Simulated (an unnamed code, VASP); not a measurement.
**Two plane-wave programs on AlSiO2**

The input INCAR:

```
ALGO = Normal
EDIFF = 1E-7
EDIFFG = -0.04
ENCUT = 910
GGA = PE
GGA_COMPAT = False
IBRION = 2
ISIF = 3
ISMEAR = 0
LASPH = True
LCHARG = False
LREAL = False
LWAVE = False
NELM = 120
NELMIN = 4
NSW = 90
PREC = Accurate
SIGMA = 0.1
```

Contents of KPOINTS:

```
k-points
0
Gamma
  6 6 4
```

POSCAR

```
AlSiO2
1.0
    2.6123874500      0.0000000000      0.0000000000
   -1.3061937200      2.2623938900      0.0000000000
    0.0000000000      0.0000000000      4.3065784200
Al Si O
1 1 2
Direct
    0.0000000000      0.0000000000      0.5000000000
    0.0000000000      0.0000000000      0.0000000000
    0.6666666700      0.3333333300      0.2057296800
    0.3333333300      0.6666666700      0.7942703200
```

Input for the unnamed code:

```yaml
crystal:
  lattice:
    - [2.61238745, 0.0, 0.0]
    - [-1.30619372, 2.26239389, 0.0]
    - [0.0, 0.0, 4.30657842]
  atoms:
    - { symbol: Al, position: [0.0, 0.0, 0.5] }
    - { symbol: Si, position: [0.0, 0.0, 0.0] }
    - { symbol: O, position: [0.66666667, 0.33333333, 0.20572968] }
    - { symbol: O, position: [0.33333333, 0.66666667, 0.79427032] }
basis:
  ecutwfc: 420
kpoints:
  mp_grid: { grid: [6, 6, 4] }
hamiltonian:
  xc: pbe
scf:
  occupations: { method: gaussian, width: 0.1 }
  lower_state_search: "off"
output:
  forces: true
  stress: true
  eigenvalues: true
relax:
  adjacent_minimum: "off"
  f_tol: 0.04
  max_steps: 70
  cell: { stress_tol: 0.4 }
```

Alike in both runs: task relaxation of cell and atoms; functional PBE; k mesh 6 × 6 × 4; occupations gaussian, width 0.1 eV; no spin polarisation.

|  | VASP | unnamed code |
| --- | --- | --- |
| version | VASP 6.6.1 | unnamed code |
| potentials or method | VASP PAW PBE potentials, release 64 (Al, Si, O_h), cutoff 910 eV | scalar-relativistic, plane waves, PAW |
| valence electrons in the cell | 19 | 19 |

The unnamed code gave:

```
gap on the k mesh at the Fermi level, each at its own relaxed structure (eV) : none
relaxed volume (Å³/atom)                                                     : 16.80
relaxed cell length with the largest relative difference (Å)                 : 10.800
```

Question: Which values does VASP return?

Answer: gap on the k mesh at the Fermi level, each at its own relaxed structure (eV): none; relaxed volume (Å³/atom): 10.09; relaxed cell length with the largest relative difference (Å): 6.027.

A gap of «none» marks a metal or a gap that the smearing closes. One of these differences is far larger than is usual between the two programs; its cause wasn't traced.

The k mesh is coarse, so the values compare programs but aren't converged. Noted on VASP's run: the cutoff is short for stress, so the pressure is rough; the volume moved by over 15 %.

Cost of the runs:

- unnamed code: 70 s of wall time on 1 thread of an Intel Xeon Platinum 8488C (Sapphire Rapids), started by `dft run input.yaml --threads 1 --pin off --max-ram 2048MiB --backend cpu --events-out ev --progress --plain --runs-dir out`.

Each run was timed once on a host shared with other jobs, which can slow it. The unnamed code's time covers its whole relaxation, of 45 steps. The unnamed code was a development build.
